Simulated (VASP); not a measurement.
Crystal: YbB.

```
Yb B
1.0
     3.09292    0.00000    0.00000
     0.00000    3.09292    0.00000
     0.00000    0.00000    3.09292
Yb B
1 1
Cartesian
  0.0000 0.0000 0.0000
  1.5465 1.5465 1.5465
```

| Item | Value |
| --- | --- |
| Program | VASP 6.6.1 |
| Task | relaxation of cell and atoms |
| Functional | PBE |
| Potentials or basis | VASP PAW PBE potentials, release 64 (Yb, B) |
| Cutoff | 600 eV |
| k mesh | 6 × 6 × 6 |
| Occupations | gaussian, width 0.1 eV |
| Spin | no spin polarisation |

At the start: pressure 6.4 GPa; volume 14.79 Å³/atom.

**Question.** How do energy, volume and symmetry change on relaxing?

**Answer.** Over 3 steps the energy falls by 22.3 meV/atom and the volume is 15.82 Å³/atom (+6.9 %); space group Pm-3m (No. 221, to 0.05 Å).

The path:
```csv
step,energy change (eV),largest force (eV/Å),pressure (GPa),volume (Å³)
1,0.0000,0.0000,6.38,29.59
2,-0.0437,0.0000,-2.69,32.18
3,-0.0446,0.0000,0.03,31.64
```

Final structure:
```xyz
2
Lattice="3.1629 0.0000 0.0000 0.0000 3.1629 0.0000 0.0000 0.0000 3.1629" Properties=species:S:1:pos:R:3 pbc="T T T"
Yb    0.0000    0.0000    0.0000
B     1.5814    1.5814    1.5814
```

Caveat: without U or exact exchange the f levels are misplaced, which can close gaps and shift moments and volumes.

Time and hardware: the PBE cell relaxation behind this (2 atoms in its input) needed 5.1 min (wall time) on one MPI rank of Intel Xeon 8259CL. Launch command: `mpirun -np 1 vasp_std > vasp.out`. The host was shared with other jobs.
